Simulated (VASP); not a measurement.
# Bi2Te5 (I4/mmm) in VASP: single point with PBE

Aim: the single point of Bi2Te5 with PBE.

Program: VASP 6.6.1. These are calculated values, not measurements. Logs are shortened: lines on timing, memory, paths and dates and some standing lists are left out, and cuts for length are marked.

## Step 1: The cell of the first run

The structure is tetragonal, space group I4/mmm (No. 139). The conventional cell has a = 7.827 Å, b = 7.827 Å, c = 7.781 Å, α = 90.00°, β = 90.00°, γ = 90.00°. Bi (site symmetry -4m2) has 12 Te at 3.39 to 4.37 Å and 2 Bi at 3.89 Å within 4.5 Å. Within 4.0 Å of Te (site symmetry m2m) lie 5 Te at 2.95 to 3.91 Å and 4 Bi at 3.39 Å. Within 3.9 Å of Te (site symmetry 4/mmm) lie 4 Te at 2.95 Å.

The cell was generated, and may not be a known phase.

## Step 2: Single point, PBE

Contents of INCAR:

```
SYSTEM = Bi2Te5
  PREC = Accurate
  ENCUT = 500
  EDIFF = 1E-6
  ISMEAR = 0
  SIGMA = 0.2
  LREAL = .False.
  LASPH = .True.
  NELM = 120
  ALGO = Normal
  ISIF = 2
  LWAVE = .False.
  LCHARG = .False.
  GGA = PE
  NBANDS = 39
  GGA_COMPAT = .False.
```

Contents of KPOINTS:

```
Automatic mesh
0
Gamma
  3 3 3
  0 0 0
```

Contents of POSCAR:

```
Bi2Te5
1.0
   -3.9135195219      3.9135195219      3.8903333124
    3.9135195219     -3.9135195219      3.8903333124
    3.9135195219      3.9135195219     -3.8903333124
Bi Te
2 5
Direct
    0.7500000000      0.2500000000      0.5000000000
    0.2500000000      0.7500000000      0.5000000000
    0.7667916699      0.7667916699      0.5335833399
    0.2332083301      0.2332083301      0.4664166601
    0.7667916699      0.2332083301      0.0000000000
    0.2332083301      0.7667916699      0.0000000000
    0.5000000000      0.5000000000      0.0000000000
```

Potentials or basis: VASP PAW PBE potentials, release 64 (Bi_d, Te).

Command:

```
> cat potpaw_PBE.64/Bi_d/POTCAR potpaw_PBE.64/Te/POTCAR > POTCAR
> mpirun -np 1 vasp_std > vasp.out
```

OUTCAR:

```text
SYSTEM = Bi2Te5
   PREC = Accurate
   ENCUT = 500
   EDIFF = 1E-6
   ISMEAR = 0
   LREAL = .False.
   LASPH = .True.
   NELM = 120
   ISIF = 2
   GGA = PE

 ion  position               nearest neighbor table
   1  0.750  0.250  0.500-   3 3.39   4 3.39   5 3.39   5 3.39   6 3.39   6 3.39   3 3.39   4 3.39
                             2 3.89   2 3.89
   2  0.250  0.750  0.500-   3 3.39   4 3.39   6 3.39   6 3.39   5 3.39   5 3.39   3 3.39   4 3.39
                             1 3.89   1 3.89
   3  0.767  0.767  0.534-   7 2.95   1 3.39   2 3.39   2 3.39   1 3.39   6 3.65   5 3.65
   4  0.233  0.233  0.466-   7 2.95   2 3.39   1 3.39   1 3.39   2 3.39   5 3.65   6 3.65
   5  0.767  0.233  0.000-   7 2.95   1 3.39   2 3.39   1 3.39   2 3.39   4 3.65   3 3.65
   6  0.233  0.767  0.000-   7 2.95   2 3.39   1 3.39   2 3.39   1 3.39   4 3.65   3 3.65
   7  0.500  0.500  0.000-   5 2.95   6 2.95   3 2.95   4 2.95

  LATTYP: Found a body centered tetragonal cell.
 ALAT       =     7.8270390438
 C/A-ratio  =     0.9940753561

  Lattice vectors:

 A1 = (  -3.9135195219,   3.9135195219,   3.8903333124)
 A2 = (   3.9135195219,  -3.9135195219,   3.8903333124)
 A3 = (   3.9135195219,   3.9135195219,  -3.8903333124)

Analysis of symmetry for initial positions (statically):
=====================================================================
 Subroutine PRICEL returns:
 Original cell was already a primitive cell.

 Routine SETGRP: Setting up the symmetry group for a
 body centered tetragonal supercell.

 Subroutine GETGRP returns: Found 16 space group operations
 (whereof 16 operations were pure point group operations)
 out of a pool of 16 trial point group operations.

The static configuration has the point symmetry D_4h.

Analysis of symmetry for dynamics (positions and initial velocities):
=====================================================================
 Subroutine PRICEL returns:
 Original cell was already a primitive cell.

 Routine SETGRP: Setting up the symmetry group for a
 body centered tetragonal supercell.

 Subroutine GETGRP returns: Found 16 space group operations
 (whereof 16 operations were pure point group operations)
 out of a pool of 16 trial point group operations.

The dynamic configuration has the point symmetry D_4h.

 Subroutine INISYM returns: Found 16 space group operations
 (whereof 16 operations are pure point group operations),
 and found     1 'primitive' translations

----------------------------------------------------------------------------------------

                                     Primitive cell

  volume of cell :     238.3317

  direct lattice vectors                    reciprocal lattice vectors
    -3.913519522  3.913519522  3.890333312     0.000000000  0.127762235  0.128523692
     3.913519522 -3.913519522  3.890333312     0.127762235  0.000000000  0.128523692
     3.913519522  3.913519522 -3.890333312     0.127762235  0.127762235  0.000000000

  length of vectors
     6.765054573  6.765054573  6.765054573     0.181222317  0.181222317  0.180683085

  position of ions in fractional coordinates (direct lattice)
     0.750000000  0.250000000  0.500000000
     0.250000000  0.750000000  0.500000000
     0.766791670  0.766791670  0.533583340
     0.233208330  0.233208330  0.466416660
     0.766791670  0.233208330  0.000000000
     0.233208330  0.766791670  0.000000000
     0.500000000  0.500000000  0.000000000

  ion indices of the primitive-cell ions
   primitive index   ion index
                 1           1
                 2           2
                 3           3
                 4           4
                 5           5
                 6           6
                 7           7

----------------------------------------------------------------------------------------

 KPOINTS: Automatic mesh

Automatic generation of k-mesh.
 Grid dimensions read from file:
 generate k-points for:    3    3    3

 Generating k-lattice:

  Cartesian coordinates                     Fractional coordinates (reciprocal lattice)
     0.000000000  0.042587412  0.042841231     0.333333333  0.000000000 -0.000000000
     0.042587412  0.000000000  0.042841231     0.000000000  0.333333333 -0.000000000
     0.042587412  0.042587412  0.000000000     0.000000000  0.000000000  0.333333333

  Length of vectors
     0.060407439  0.060407439  0.060227695

  Shift w.r.t. Gamma in fractional coordinates (k-lattice)
     0.000000000  0.000000000  0.000000000

 Subroutine IBZKPT returns following result:
 ===========================================

 Found      6 irreducible k-points:

 Following reciprocal coordinates:
            Coordinates               Weight
  0.000000  0.000000  0.000000      1.000000
  0.333333  0.000000  0.000000      8.000000
  0.333333  0.333333  0.000000      8.000000
 -0.333333  0.333333  0.000000      4.000000
 -0.333333  0.333333  0.333333      4.000000
 -0.333333 -0.333333  0.333333      2.000000
   k-points           NKPTS =      6   k-points in BZ     NKDIM =      6   number of bands    NBANDS=     39
   number of dos      NEDOS =    301   number of ions     NIONS =      7
   total plane-waves  NPLWV = 125000
   dimension x,y,z NGX =    50 NGY =   50 NGZ =   50
   dimension x,y,z NGXF=   100 NGYF=  100 NGZF=  100
   ions per type =               2   5
   NGX,Y,Z   is equivalent  to a cutoff of  12.29, 12.29, 12.29 a.u.
   NGXF,Y,Z  is equivalent  to a cutoff of  24.57, 24.57, 24.57 a.u.
 SYSTEM =  Bi2Te5
   PREC   = accura    normal or accurate (medium, high low for compatibility)
   ISTART =      0    job   : 0-new  1-cont  2-samecut
   ICHARG =      2    charge: 1-file 2-atom 10-const
   ISPIN  =      1    spin polarized calculation?
   LNONCOLLINEAR =      F non collinear calculations
   LSORBIT =      F    spin-orbit coupling
   LASPH  =      T    aspherical Exc in radial PAW
   ENCUT  =  500.0 eV  36.75 Ry    6.06 a.u.  12.33 12.33 12.33*2*pi/ulx,y,z
   NELM   =    120;   NELMIN=  2; NELMDL= -5     # of ELM steps
   EDIFF  = 0.1E-05   stopping-criterion for ELM
   LREAL  =      F    real-space projection
   EDIFFG = 0.1E-04   stopping-criterion for IOM
   NSW    =      0    number of steps for IOM
   IBRION =     -1    ionic relax: 0-MD 1-quasi-New 2-CG
   NFREE  =      0    steps in history (QN), initial steepest desc. (CG)
   ISIF   =      2    stress and relaxation
   ISYM   =      2    0-nonsym 1-usesym 2-fastsym
   POTIM  = 0.5000    time-step for ionic-motion
   TEBEG  =    0.0;   TEEND  =   0.0 temperature during run
   PSTRESS=    0.0 pullay stress
   NELECT =      60.0000    total number of electrons
   NUPDOWN=      -1.0000    fix difference up-down
   EMIN   =  10.00;   EMAX   =-10.00  energy-range for DOS
   EFERMI =   0.00;   METHOD = LEGACY
   ISMEAR =     0;   SIGMA  =   0.20  broadening in eV -4-tet -1-fermi 0-gaus
   EFERMI_NEDOS =   21; number of points for ismear=-14 and -15
   IALGO  =     38    algorithm
   IMIX   =      4    mixing-type and parameters
     AMIX     =   0.40;   BMIX     =  1.00
     AMIX_MAG =   1.60;   BMIX_MAG =  1.00
  volume/ion in A,a.u.               =      34.05       229.76
  Fermi-wavevector in a.u.,A,eV,Ry     =   1.033708  1.953425 14.538542  1.068553
  Thomas-Fermi vector in A             =   2.167968
   LORBIT       =      0    0 simple, 1 ext, 2 COOP (PROOUT), +10 PAW based schemes
   GGA     = PE    functional components
   LHFCALC =     F    Hartree Fock is set to
   AEXX    =    0.0000 exact exchange contribution
   IVDW    =     0    specifies the selected vdW correction
   LEPSILON=     F    determine dielectric tensor
   LRPA    =     F    only Hartree local field effects (RPA)
 non-spin polarized calculation
 Gauss-broadening in eV      SIGMA  =   0.20
  energy-cutoff  :      500.00
  volume of cell :      238.33
 maximum number of plane-waves:      6055
 NGX is ok and might be reduce to    50

 number of electron      59.9999984 magnetization

 Free energy of the ion-electron system (eV)
  ---------------------------------------------------
  ext. energy  EPLUGINS =         0.00000000
  ---------------------------------------------------
  free energy    TOTEN  =       -22.69936074 eV

  energy without entropy =      -22.58963829  energy(sigma->0) =      -22.64449951

 E-fermi :   6.0845     XC(G=0):  -9.2667

 val. band max:        6.0724987143   @ k =   0.0000   0.0000   0.0000
 cond. band min:       6.0871781580   @ k =  -0.3333   0.3333   0.3333
 fundamental gap:      0.0146794437
 Fermi energy:         6.0845077879

 k-point     1 :       0.0000    0.0000    0.0000
  band No.  band energies     occupation
      1     -17.4120      2.00000
      2     -17.3940      2.00000
      3     -17.3940      2.00000
      4     -17.3856      2.00000
      5     -17.3846      2.00000
      6     -17.3845      2.00000
[... 31 lines left out ...]
     38       9.4274      0.00000
     39       9.4822      0.00000

 k-point     2 :       0.3333    0.0000    0.0000
  band No.  band energies     occupation
      1     -17.3999      2.00000
      2     -17.3896      2.00000
      3     -17.3896      2.00000
      4     -17.3853      2.00000
      5     -17.3848      2.00000
      6     -17.3833      2.00000
[... 31 lines left out ...]
     38       9.2583      0.00000
     39      10.5772      0.00000

 k-point     3 :       0.3333    0.3333    0.0000
  band No.  band energies     occupation
      1     -17.3998      2.00000
      2     -17.3897      2.00000
      3     -17.3888      2.00000
      4     -17.3855      2.00000
      5     -17.3847      2.00000
      6     -17.3825      2.00000
[... 31 lines left out ...]
     38       9.0748      0.00000
     39      10.8880      0.00000

 k-point     4 :      -0.3333    0.3333    0.0000
  band No.  band energies     occupation
      1     -17.4119      2.00000
      2     -17.3940      2.00000
      3     -17.3931      2.00000
      4     -17.3857      2.00000
      5     -17.3844      2.00000
      6     -17.3837      2.00000
[... 31 lines left out ...]
     38       9.5243      0.00000
     39      10.2399      0.00000

 k-point     5 :      -0.3333    0.3333    0.3333
  band No.  band energies     occupation
      1     -17.4118      2.00000
      2     -17.3932      2.00000
      3     -17.3932      2.00000
      4     -17.3859      2.00000
      5     -17.3843      2.00000
      6     -17.3828      2.00000
[... 31 lines left out ...]
     38       9.1232      0.00000
     39      10.5793      0.00000

 k-point     6 :      -0.3333   -0.3333    0.3333
  band No.  band energies     occupation
      1     -17.3997      2.00000
      2     -17.3889      2.00000
      3     -17.3889      2.00000
      4     -17.3856      2.00000
      5     -17.3846      2.00000
      6     -17.3824      2.00000
[... 31 lines left out ...]
     38       8.0409      0.00000
     39      10.3695      0.00000

------------------------ aborting loop because EDIFF is reached ----------------------------------------

  FORCE on cell =-STRESS in cart. coord.  units (eV):
  Direction    XX          YY          ZZ          XY          YZ          ZX
  --------------------------------------------------------------------------------------
  -------------------------------------------------------------------------------------
  Total       -0.0766333     -0.0766333     -0.6343462      0.0000000      0.0000000     -0.0000000
  in kB       -0.5151650     -0.5151650     -4.2643720      0.0000000      0.0000000     -0.0000000
  external PRESSURE =      -1.7649007 kB  Pullay stress =       0.0000000 kB

 VOLUME and BASIS-vectors are now :
 -----------------------------------------------------------------------------
  energy-cutoff  :      500.00
  volume of cell :      238.33
      direct lattice vectors                 reciprocal lattice vectors
    -3.913519522  3.913519522  3.890333312     0.000000000  0.127762235  0.128523692
     3.913519522 -3.913519522  3.890333312     0.127762235  0.000000000  0.128523692
     3.913519522  3.913519522 -3.890333312     0.127762235  0.127762235  0.000000000

 POSITION                                       TOTAL-FORCE (eV/Angst)
 -----------------------------------------------------------------------------------
     -0.00000      3.91352      1.94517         0.000000     -0.000000     -0.000000
      3.91352     -0.00000      1.94517         0.000000     -0.000000     -0.000000
      2.08819      2.08819      3.89033         0.019347      0.019347     -0.000000
      1.82533      1.82533      0.00000        -0.019347     -0.019347     -0.000000
     -2.08819      2.08819      3.89033        -0.019347      0.019347      0.000000
      2.08819     -2.08819      3.89033         0.019347     -0.019347     -0.000000
      0.00000      0.00000      3.89033        -0.000000     -0.000000     -0.000000
 -----------------------------------------------------------------------------------
    total drift:                               -0.000000      0.000000     -0.000000

  FREE ENERGIE OF THE ION-ELECTRON SYSTEM (eV)
  ---------------------------------------------------
  free  energy   TOTEN  =       -22.6993607380 eV

  energy  without entropy=      -22.5896382891  energy(sigma->0) =      -22.64449951
```

It took 65 s on 1 thread of Intel Xeon (Emerald Rapids), shared host; peak memory 0.35 GiB.

What came out:

```
Free energy            : -22.6994 eV
Pressure               : -0.2 GPa
Largest force          : 0.027 eV/Å
Band gap on the k mesh : zero (bands 30 and 31 overlap by 0.30 eV)
```

Forces on the atoms (eV/Å):
```
Bi   0.000  0.000  0.000
Bi   0.000  0.000  0.000
Te   0.019  0.019  0.000
Te  -0.019 -0.019  0.000
Te  -0.019  0.019  0.000
Te   0.019 -0.019  0.000
Te   0.000  0.000  0.000
```

Caveat: the k points lie up to 0.38 Å⁻¹ apart; spin-orbit coupling is left out, which moves the levels of the heavy elements.
